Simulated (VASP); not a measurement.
Ac2TeO2: single point with PBEsol

Ac2TeO2:

```
CELL_PARAMETERS angstrom
4.24652 0.00000 0.00000
-2.12326 3.67759 0.00000
0.00000 0.00000 7.75051
ATOMIC_POSITIONS crystal
Ac 0.33333 0.66667 0.29921
Ac 0.66667 0.33333 0.70079
O 0.33333 0.66667 0.61726
O 0.66667 0.33333 0.38274
Te 0.00000 0.00000 0.00000
```

```json
{"Program": "VASP 6.6.1", "Task": "single point", "Functional": "PBEsol", "Potentials or basis": "VASP PAW PBE potentials, release 64 (Ac, O, Te)", "Cutoff": "600 eV", "k mesh": "6 × 6 × 4", "Occupations": "gaussian, width 0.05 eV", "Spin": "no spin polarisation", "Dipole correction": "no", "Further INCAR settings": "ALGO = Normal; EDIFF = 1e-06; NBANDS = 28"}
```

| Item | Value |
| --- | --- |
| Pressure | 0.0 GPa |
| Largest force | 0.012 eV/Å |
| Band gap on the k mesh | 1.08 eV (least direct gap 1.19 eV) |

Forces on the atoms (eV/Å):
```
Ac   0.000  0.000  0.005
Ac   0.000  0.000 -0.005
O    0.000  0.000  0.012
O    0.000  0.000 -0.012
Te   0.000  0.000  0.000
```

Stress tensor (GPa, compression positive):
```
-0.02  0.00  0.00
 0.00 -0.02  0.00
 0.00  0.00  0.06
```

Levels at points of the mesh, in eV from the valence-band top:
| k point | band 16 | band 17 | band 18 | band 19 | band 20 | band 21 | band 22 | band 23 | band 24 | band 25 |
| --- | --- | --- | --- | --- | --- | --- | --- | --- | --- | --- |
| (0.00, 0.00, 0.00) | -3.54 | -3.38 | -1.22 | -0.11 | -0.11 | 1.08 | 3.63 | 3.66 | 3.66 | 4.25 |
| (0.50, 0.00, 0.00) | -2.54 | -2.44 | -2.44 | -1.62 | -0.71 | 1.82 | 3.44 | 4.12 | 4.22 | 4.74 |
| (0.00, 0.00, 0.50) | -3.40 | -2.63 | -2.45 | 0.00 | 0.00 | 1.96 | 2.62 | 4.05 | 4.05 | 4.42 |
| (0.50, 0.00, 0.50) | -2.78 | -2.47 | -2.01 | -1.52 | -0.82 | 2.44 | 2.44 | 4.18 | 4.37 | 4.73 |

It took 2.5 min on 1 thread of Intel(R) Xeon(R) 6975P-C (Granite Rapids), with other jobs on the host, peak memory 0.35 GiB.

Caveat: the PAW data sets were made with another functional, which shifts forces and pressure a little; spin-orbit coupling is left out, which moves the levels of the heavy elements. A k mesh can miss the band edges.
